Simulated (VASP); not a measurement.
A run of VASP 6.6.1:

Contents of INCAR:

```
ALGO = Normal
DIPOL = 0.5 0.5 0.500
EDIFF = 1E-7
EDIFFG = -0.01
ENCUT = 520
GGA = PE
IBRION = 2
IDIPOL = 3
ISIF = 2
ISMEAR = -1
LASPH = T
LCHARG = F
LDIPOL = T
LREAL = F
LWAVE = F
NELM = 100
NSW = 32
PREC = Accurate
SIGMA = 0.02
```

File KPOINTS:

```
k-points
0
Gamma
  6 5 1
```

File POSCAR:

```
InP
1.0
    4.2139839875      0.0000000000      0.0000000000
    0.0000000000      5.9594733068      0.0000000000
    0.0000000000      0.0000000000     18.1070000000
In P
2 2
Direct
    0.0000000000      0.8387056235      0.4819132751
    0.5000000000      0.3386898689      0.5180837865
    0.5000000000      0.6613020519      0.4289286219
    0.0000000000      0.1613024556      0.5710743165
```

Potentials or basis: VASP PAW PBE potentials, release 64 (In_d, P).

Command:

```console
$ cat potpaw_PBE.64/In_d/POTCAR potpaw_PBE.64/P/POTCAR > POTCAR
$ mpirun -np 1 vasp_std > vasp.out
```

Hardware: 1 thread of Oxide Virtual Turin-like Processor, on a shared host.

Question: Estimate the wall time of this run.

Answer: Wall time 8.7 min on 1 thread of Oxide Virtual Turin-like Processor, with other jobs on the host, peak memory 0.48 GiB. Counts: scf iterations 25, k points 12, ion steps 1.
